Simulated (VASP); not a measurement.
GaP, 2 atoms in the cell. The structure is orthorhombic, space group Imm2 (No. 44). The conventional cell has a = 3.845 Å, b = 3.884 Å, c = 5.414 Å, α = 90.00°, β = 90.00°, γ = 90.00°. Within 3.1 Å of Ga (site symmetry mm2) lie 4 P at 2.36 Å. Within 3.1 Å of P (site symmetry mm2) lie 4 Ga at 2.36 Å. 

| Quantity | Value |
| --- | --- |
| Program | VASP 6.6.1 |
| Task | G0W0 quasiparticle levels |
| Functional | PBEsol |
| Potentials or basis | VASP PAW PBE potentials, release 64 (Ga_d_GW, P_GW) |
| Cutoff | 500 eV |
| k mesh | 4 × 4 × 4 |
| Occupations | gaussian, width 0.01 eV |
| Spin | no spin polarisation |
| Dipole correction | no |
| GW scheme | G0W0 |
| GW iterations | 1 |
| Cutoff of the response function | 100 |
| Frequency points | 48 |
| Empty bands | 91 |
| Further INCAR settings | ALGO = EVGW0; EDIFF = 1e-08; NBANDS = 100 |

Potentials or basis: VASP PAW PBE potentials, release 64 (Ga_d_GW, P_GW).

Run with:

```bash
$ cat potpaw_PBE.64/Ga_d_GW/POTCAR potpaw_PBE.64/P_GW/POTCAR > POTCAR
$ cp INCAR.step1 INCAR
$ mpirun -np 1 vasp_std > vasp.out
$ cp INCAR.step2 INCAR
$ mpirun -np 1 vasp_std > vasp.out
$ cp INCAR.step3 INCAR
$ mpirun -np 1 vasp_std > vasp.out
```

Hardware: 1 thread of Intel Xeon 8259CL (shared host).

Question: How long does it take, and how much memory?

Answer: It took 7.5 min on 1 thread of Intel Xeon 8259CL, on a shared host, peak memory 0.58 GiB. Counts: k points 18.
